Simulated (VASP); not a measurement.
# CsSnI3 (P4mm) in VASP: single point with PBEsol

Aim: the single point of CsSnI3 with PBEsol.

All numbers are computed with VASP 6.6.1; they aren't measurements. Logs are shortened: lines on timing, memory, paths and dates and some standing lists are left out, and cuts for length are marked.

### 1 The cell of the first run

The structure is tetragonal, space group P4mm (No. 99). Conventional cell: a = 6.206 Å, b = 6.206 Å, c = 6.206 Å, α = 90.00°, β = 90.00°, γ = 90.00°. Cs (site symmetry 4mm) has 12 I at 4.32 to 4.46 Å and 8 Sn at 5.32 to 5.43 Å within 5.7 Å. Within 4.1 Å of Sn (site symmetry 4mm) lie 6 I at 3.10 Å. Within 4.1 Å of I (site symmetry 2mm) lie 2 Sn at 3.10 Å. I (site symmetry 4mm) has 2 Sn at 3.10 Å within 4.1 Å.

### 2 Single point, PBEsol (-0.100) A along [1 1 0] and z)

INCAR

```
SYSTEM = CsSnI3
PREC = Accurate
ENCUT = 520
EDIFF = 1E-7
ISMEAR = 0
SIGMA = 0.03
LREAL = .False.
LASPH = .True.
NELM = 80
ALGO = Normal
ISIF = 2
LWAVE = .False.
LCHARG = .False.
GGA = PS
NBANDS = 30
```

KPOINTS

```
Automatic mesh
0
Gamma
  6 6 6
  0 0 0
```

POSCAR

```
CsSnI3
1.0
    6.2057000000      0.0000000000      0.0000000000
    0.0000000000      6.2057000000      0.0000000000
    0.0000000000      0.0000000000      6.2057000000
Cs Sn I
1 1 3
Direct
    0.0000000000      0.0000000000     -0.0161142176
    0.5000000000      0.5000000000      0.5000000000
    0.0000000000      0.5000000000      0.5000000000
    0.5000000000      0.0000000000      0.5000000000
    0.5000000000      0.5000000000      0.0000000000
```

Potentials or basis: VASP PAW PBE potentials, release 64 (Cs_sv, Sn_d, I).

The run is started by

```sh
cat potpaw_PBE.64/Cs_sv/POTCAR potpaw_PBE.64/Sn_d/POTCAR potpaw_PBE.64/I/POTCAR > POTCAR
mpirun -np 1 vasp_std > vasp.out
```

OUTCAR:

```text
SYSTEM = CsSnI3
   PREC = Accurate
   ENCUT = 520
   EDIFF = 1E-7
   ISMEAR = 0
   LREAL = .False.
   LASPH = .True.
   NELM = 80
   ISIF = 2
   GGA = PS

 ion  position               nearest neighbor table
   1  0.000  0.000  0.984-
   2  0.500  0.500  0.500-   3 3.10   4 3.10   5 3.10   5 3.10   4 3.10   3 3.10
   3  0.000  0.500  0.500-   2 3.10   2 3.10
   4  0.500  0.000  0.500-   2 3.10   2 3.10
   5  0.500  0.500  0.000-   2 3.10   2 3.10

  LATTYP: Found a simple cubic cell.
 ALAT       =     6.2057000000

  Lattice vectors:

 A1 = (   6.2057000000,   0.0000000000,   0.0000000000)
 A2 = (   0.0000000000,   6.2057000000,   0.0000000000)
 A3 = (   0.0000000000,   0.0000000000,   6.2057000000)

Analysis of symmetry for initial positions (statically):
=====================================================================
 Subroutine PRICEL returns:
 Original cell was already a primitive cell.

 Routine SETGRP: Setting up the symmetry group for a
 simple cubic supercell.

 Subroutine GETGRP returns: Found  8 space group operations
 (whereof  8 operations were pure point group operations)
 out of a pool of 48 trial point group operations.

The static configuration has the point symmetry C_4v.

Analysis of symmetry for dynamics (positions and initial velocities):
=====================================================================
 Subroutine PRICEL returns:
 Original cell was already a primitive cell.

 Routine SETGRP: Setting up the symmetry group for a
 simple cubic supercell.

 Subroutine GETGRP returns: Found  8 space group operations
 (whereof  8 operations were pure point group operations)
 out of a pool of 48 trial point group operations.

The dynamic configuration has the point symmetry C_4v.

 Subroutine INISYM returns: Found  8 space group operations
 (whereof  8 operations are pure point group operations),
 and found     1 'primitive' translations

----------------------------------------------------------------------------------------

                                     Primitive cell

  volume of cell :     238.9859

  direct lattice vectors                    reciprocal lattice vectors
     6.205700000  0.000000000  0.000000000     0.161142176  0.000000000  0.000000000
     0.000000000  6.205700000  0.000000000     0.000000000  0.161142176  0.000000000
     0.000000000  0.000000000  6.205700000     0.000000000  0.000000000  0.161142176

  length of vectors
     6.205700000  6.205700000  6.205700000     0.161142176  0.161142176  0.161142176

  position of ions in fractional coordinates (direct lattice)
     0.000000000  0.000000000  0.983885782
     0.500000000  0.500000000  0.500000000
     0.000000000  0.500000000  0.500000000
     0.500000000  0.000000000  0.500000000
     0.500000000  0.500000000  0.000000000

  ion indices of the primitive-cell ions
   primitive index   ion index
                 1           1
                 2           2
                 3           3
                 4           4
                 5           5

----------------------------------------------------------------------------------------

 KPOINTS: Automatic mesh

Automatic generation of k-mesh.
 Grid dimensions read from file:
 generate k-points for:    6    6    6

 Generating k-lattice:

  Cartesian coordinates                     Fractional coordinates (reciprocal lattice)
     0.026857029  0.000000000  0.000000000     0.166666667  0.000000000  0.000000000
     0.000000000  0.026857029  0.000000000     0.000000000  0.166666667  0.000000000
     0.000000000  0.000000000  0.026857029     0.000000000  0.000000000  0.166666667

  Length of vectors
     0.026857029  0.026857029  0.026857029

  Shift w.r.t. Gamma in fractional coordinates (k-lattice)
     0.000000000  0.000000000  0.000000000

 Subroutine IBZKPT returns following result:
 ===========================================

 Found     40 irreducible k-points:

 Following reciprocal coordinates:
            Coordinates               Weight
  0.000000  0.000000  0.000000      1.000000
  0.166667  0.000000  0.000000      4.000000
  0.000000  0.000000  0.166667      2.000000
  0.333333  0.000000  0.000000      4.000000
  0.000000  0.000000  0.333333      2.000000
  0.500000  0.000000  0.000000      2.000000
[... 16 lines left out ...]
  0.166667  0.166667  0.166667      8.000000
  0.333333  0.166667  0.166667     16.000000
 [... further k-points ...]
   k-points           NKPTS =     40   k-points in BZ     NKDIM =     40   number of bands    NBANDS=     30
   number of dos      NEDOS =    301   number of ions     NIONS =      5
   total plane-waves  NPLWV = 110592
   dimension x,y,z NGX =    48 NGY =   48 NGZ =   48
   dimension x,y,z NGXF=    96 NGYF=   96 NGZF=   96
   ions per type =               1   1   3
   NGX,Y,Z   is equivalent  to a cutoff of  12.86, 12.86, 12.86 a.u.
   NGXF,Y,Z  is equivalent  to a cutoff of  25.72, 25.72, 25.72 a.u.
 SYSTEM =  CsSnI3
   PREC   = accura    normal or accurate (medium, high low for compatibility)
   ISTART =      0    job   : 0-new  1-cont  2-samecut
   ICHARG =      2    charge: 1-file 2-atom 10-const
   ISPIN  =      1    spin polarized calculation?
   LNONCOLLINEAR =      F non collinear calculations
   LSORBIT =      F    spin-orbit coupling
   LASPH  =      T    aspherical Exc in radial PAW
   ENCUT  =  520.0 eV  38.22 Ry    6.18 a.u.  11.54 11.54 11.54*2*pi/ulx,y,z
   NELM   =     80;   NELMIN=  2; NELMDL= -5     # of ELM steps
   EDIFF  = 0.1E-06   stopping-criterion for ELM
   LREAL  =      F    real-space projection
   EDIFFG = 0.1E-05   stopping-criterion for IOM
   NSW    =      0    number of steps for IOM
   IBRION =     -1    ionic relax: 0-MD 1-quasi-New 2-CG
   NFREE  =      0    steps in history (QN), initial steepest desc. (CG)
   ISIF   =      2    stress and relaxation
   ISYM   =      2    0-nonsym 1-usesym 2-fastsym
   POTIM  = 0.5000    time-step for ionic-motion
   TEBEG  =    0.0;   TEEND  =   0.0 temperature during run
   PSTRESS=    0.0 pullay stress
   NELECT =      44.0000    total number of electrons
   NUPDOWN=      -1.0000    fix difference up-down
   EMIN   =  10.00;   EMAX   =-10.00  energy-range for DOS
   EFERMI =   0.00;   METHOD = LEGACY
   ISMEAR =     0;   SIGMA  =   0.03  broadening in eV -4-tet -1-fermi 0-gaus
   EFERMI_NEDOS =   21; number of points for ismear=-14 and -15
   IALGO  =     38    algorithm
   IMIX   =      4    mixing-type and parameters
     AMIX     =   0.40;   BMIX     =  1.00
     AMIX_MAG =   1.60;   BMIX_MAG =  1.00
  volume/ion in A,a.u.               =      47.80       322.55
  Fermi-wavevector in a.u.,A,eV,Ry     =   0.931326  1.759950 11.801253  0.867368
  Thomas-Fermi vector in A             =   2.057807
   LORBIT       =      0    0 simple, 1 ext, 2 COOP (PROOUT), +10 PAW based schemes
   GGA     = PS    functional components
   LHFCALC =     F    Hartree Fock is set to
   AEXX    =    0.0000 exact exchange contribution
   IVDW    =     0    specifies the selected vdW correction
   LEPSILON=     F    determine dielectric tensor
   LRPA    =     F    only Hartree local field effects (RPA)
 non-spin polarized calculation
 Gauss-broadening in eV      SIGMA  =   0.03
  energy-cutoff  :      520.00
  volume of cell :      238.99
 maximum number of plane-waves:      6488
 NGX is ok and might be reduce to    48

 number of electron      43.9999982 magnetization

 Free energy of the ion-electron system (eV)
  ---------------------------------------------------
  ext. energy  EPLUGINS =         0.00000000
  ---------------------------------------------------
  free energy    TOTEN  =       -15.06598652 eV

  energy without entropy =      -15.06598652  energy(sigma->0) =      -15.06598652

 E-fermi :   2.9032     XC(G=0):  -7.6879

 val. band max:        2.7750446583   @ k =   0.5000   0.5000   0.5000
 cond. band min:       3.0322246063   @ k =   0.5000   0.5000   0.5000
 fundamental gap:      0.2571799481
 Fermi energy:         2.9031514556

 k-point     1 :       0.0000    0.0000    0.0000
  band No.  band energies     occupation
      1     -19.4962      2.00000
      2     -19.2291      2.00000
      3     -19.2290      2.00000
      4     -19.2074      2.00000
      5     -19.2073      2.00000
      6     -19.2073      2.00000
[... 22 lines left out ...]
     29       7.4372      0.00000
     30       7.4381      0.00000

 k-point     2 :       0.1667    0.0000    0.0000
  band No.  band energies     occupation
      1     -19.4961      2.00000
      2     -19.2290      2.00000
      3     -19.2286      2.00000
      4     -19.2075      2.00000
      5     -19.2074      2.00000
      6     -19.2073      2.00000
[... 22 lines left out ...]
     29       6.4588      0.00000
     30       7.3756      0.00000

 k-point     3 :       0.0000    0.0000    0.1667
  band No.  band energies     occupation
      1     -19.4961      2.00000
      2     -19.2291      2.00000
      3     -19.2285      2.00000
      4     -19.2074      2.00000
      5     -19.2074      2.00000
      6     -19.2074      2.00000
[... 22 lines left out ...]
     29       6.4598      0.00000
     30       7.3744      0.00000

 k-point     4 :       0.3333    0.0000    0.0000
  band No.  band energies     occupation
      1     -19.4959      2.00000
      2     -19.2290      2.00000
      3     -19.2278      2.00000
      4     -19.2076      2.00000
      5     -19.2075      2.00000
      6     -19.2073      2.00000
[... 616 lines left out ...]
     29       7.8800      0.00000
     30       7.9058      0.00000

 k-point    23 :       0.1667    0.1667    0.1667
  band No.  band energies     occupation
      1     -19.4959      2.00000
      2     -19.2285      2.00000
      3     -19.2283      2.00000
      4     -19.2075      2.00000
      5     -19.2074      2.00000
      6     -19.2074      2.00000
[... 22 lines left out ...]
     29       6.9151      0.00000
     30       6.9385      0.00000

 k-point    24 :       0.3333    0.1667    0.1667
  band No.  band energies     occupation
      1     -19.4957      2.00000
      2     -19.2284      2.00000
      3     -19.2276      2.00000
      4     -19.2076      2.00000
      5     -19.2075      2.00000
      6     -19.2074      2.00000
[... 22 lines left out ...]
     29       7.1545      0.00000
     30       7.4785      0.00000

 [... further k-points ...]

------------------------ aborting loop because EDIFF is reached ----------------------------------------

  FORCE on cell =-STRESS in cart. coord.  units (eV):
  Direction    XX          YY          ZZ          XY          YZ          ZX
  --------------------------------------------------------------------------------------
  -------------------------------------------------------------------------------------
  Total       -0.8316121     -0.8316121     -0.8258911      0.0000000      0.0000000      0.0000000
  in kB       -5.5751820     -5.5751820     -5.5368280      0.0000000      0.0000000      0.0000000
  external PRESSURE =      -5.5623973 kB  Pullay stress =       0.0000000 kB

 VOLUME and BASIS-vectors are now :
 -----------------------------------------------------------------------------
  energy-cutoff  :      520.00
  volume of cell :      238.99
      direct lattice vectors                 reciprocal lattice vectors
     6.205700000  0.000000000  0.000000000     0.161142176  0.000000000  0.000000000
     0.000000000  6.205700000  0.000000000     0.000000000  0.161142176  0.000000000
     0.000000000  0.000000000  6.205700000     0.000000000  0.000000000  0.161142176

 POSITION                                       TOTAL-FORCE (eV/Angst)
 -----------------------------------------------------------------------------------
      0.00000      0.00000      6.10570        -0.000000     -0.000000     -0.002857
      3.10285      3.10285      3.10285        -0.000000      0.000000     -0.004158
      0.00000      3.10285      3.10285         0.000000     -0.000000      0.006670
      3.10285      0.00000      3.10285         0.000000     -0.000000      0.006670
      3.10285      3.10285      0.00000        -0.000000     -0.000000     -0.006325
 -----------------------------------------------------------------------------------
    total drift:                                0.000000     -0.000000     -0.000051

  FREE ENERGIE OF THE ION-ELECTRON SYSTEM (eV)
  ---------------------------------------------------
  free  energy   TOTEN  =       -15.0659865185 eV

  energy  without entropy=      -15.0659865185  energy(sigma->0) =      -15.06598652
```

Run time: 8 min. Hardware: 1 thread of Intel Xeon 8259CL, shared host; peak memory 0.5 GiB.

What came out:

- Free energy: -15.0660 eV
- Pressure: -0.6 GPa
- Largest force: 0.007 eV/Å
- Band gap on the k mesh: 0.26 eV

Forces on the atoms (eV/Å):
```
Cs   0.000  0.000 -0.003
Sn   0.000  0.000 -0.004
I    0.000  0.000  0.007
I    0.000  0.000  0.007
I    0.000  0.000 -0.006
```

Caveat: the cell differs from its parent crystal (-0.100) A along [1 1 0] and z); semilocal functionals underestimate gaps, and a narrow one can read as zero; the PAW data sets were made with another functional, which shifts forces and pressure a little; spin-orbit coupling is left out, which moves the levels of the heavy elements. A k mesh can miss the band edges.
